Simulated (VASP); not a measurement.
Set up this calculation in VASP 6.6.1, as the native input.

```
Task                   : single point
Functional             : r2SCAN
Potentials or basis    : VASP PAW PBE potentials, release 64 (Hg, Te)
Cutoff                 : 440 eV
k mesh                 : 3 × 3 × 3
Occupations            : methfessel-paxton, width 0.05 eV
Spin                   : no spin polarisation
Dipole correction      : no
Further INCAR settings : ALGO = Normal; EDIFF = 1e-06; NBANDS = 26
```

System: HgTe.

```
Hg Te
1.0
     2.99252   -3.46693    0.00000
     2.99252    3.46693    0.00000
     0.00000    0.00000    7.79816
Hg Te
2 2
Direct
  0.34305 0.65695 0.55765
  0.65695 0.34305 0.18588
  0.78481 0.21519 0.55765
  0.21519 0.78481 0.18588
```

These files were run (other wordings do the same):

POSCAR

```
HgTe
1.0
    2.9925200000     -3.4669300000      0.0000000000
    2.9925200000      3.4669300000      0.0000000000
    0.0000000000      0.0000000000      7.7981600000
Hg Te
2 2
Direct
    0.3430500000      0.6569500000      0.5576469321
    0.6569500000      0.3430500000      0.1858823107
    0.7848100000      0.2151900000      0.5576469321
    0.2151900000      0.7848100000      0.1858823107
```

INCAR.step1

```
PREC = Accurate
ENCUT = 440
ISMEAR = 1
SIGMA = 0.05
LREAL = F
LASPH = T
NELM = 120
NBANDS = 26
GGA = PE
ALGO = Normal
EDIFF = 1E-5
LWAVE = T
LCHARG = F
GGA_COMPAT = F
NELMDL = -8
```

INCAR.step2

```
PREC = Accurate
ENCUT = 440
EDIFF = 1E-6
ISMEAR = 1
SIGMA = 0.05
LREAL = F
LASPH = T
NELM = 120
ALGO = Normal
ISIF = 2
LWAVE = F
LCHARG = T
METAGGA = R2SCAN
LMIXTAU = T
LELF = T
LVHAR = T
NBANDS = 26
ISTART = 1
GGA_COMPAT = F
```

KPOINTS

```
regular mesh
0
Gamma
  3 3 3
```

Potentials or basis: VASP PAW PBE potentials, release 64 (Hg, Te).

Command:

```sh
$ cat potpaw_PBE.64/Hg/POTCAR potpaw_PBE.64/Te/POTCAR > POTCAR
$ cp INCAR.step1 INCAR
$ mpirun -np 1 vasp_std > vasp.out
$ cp INCAR.step2 INCAR
$ mpirun -np 1 vasp_std > vasp.out
```

Results of the run:

- Largest force: 0.328 eV/Å
- Band gap on the k mesh: zero (bands 18 and 19 overlap by 0.25 eV)

Caveat: the k points lie up to 0.46 Å⁻¹ apart; the PAW data sets were made with another functional, which shifts forces and pressure a little; spin-orbit coupling is left out, which moves the levels of the heavy elements.

Run time: 110 s on 1 thread of Intel Xeon 8481C, with other jobs on the host, peak memory 0.25 GiB.
